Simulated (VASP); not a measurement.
Set up this calculation in VASP 6.6.1, as the native input.

```
Task                   : single point
Functional             : PBEsol
Potentials or basis    : VASP PAW PBE potentials, release 64 (Au)
Cutoff                 : 500 eV
k mesh                 : 20 × 20 × 20
Occupations            : methfessel-paxton, width 0.1 eV
Spin                   : no spin polarisation
Dipole correction      : no
Further INCAR settings : ALGO = Normal; EDIFF = 1e-06; NBANDS = 12
```

The structure of Au lies in POSCAR:

```
Au
1.0
    0.0000000000      2.0418106850      2.0418106850
    2.0418106850      0.0000000000      2.0418106850
    2.0418106850      2.0418106850      0.0000000000
Au
1
Direct
    0.0000000000      0.0000000000      0.0000000000
```

These files were run (other wordings do the same):

INCAR

```
  PREC = Accurate
  ENCUT = 500
  EDIFF = 1E-6
  ISMEAR = 1
  SIGMA = 0.1
  LREAL = F
  LASPH = T
  NELM = 120
  ALGO = Normal
  ISIF = 2
  LWAVE = F
  LCHARG = T
  GGA = PS
  LELF = T
  LVHAR = T
  NBANDS = 12
  GGA_COMPAT = F
```

KPOINTS

```
regular mesh
0
Gamma
  20 20 20
```

Potentials or basis: VASP PAW PBE potentials, release 64 (Au).

Launch:

```sh
$ cat potpaw_PBE.64/Au/POTCAR > POTCAR
$ mpirun -np 1 vasp_std > vasp.out
```

Results of the run:

- Pressure: -0.3 GPa
- Band gap on the k mesh: zero (an odd number of electrons rules out a gap without spin polarisation)

Caveat: the PAW data sets were made with another functional, which shifts forces and pressure a little; spin-orbit coupling is left out, which moves the levels of the heavy elements.

It took 19 s on 1 thread of Intel(R) Xeon(R) Platinum 8375C CPU @ 2.90GHz (Ice Lake) (shared host), peak memory 0.18 GiB.
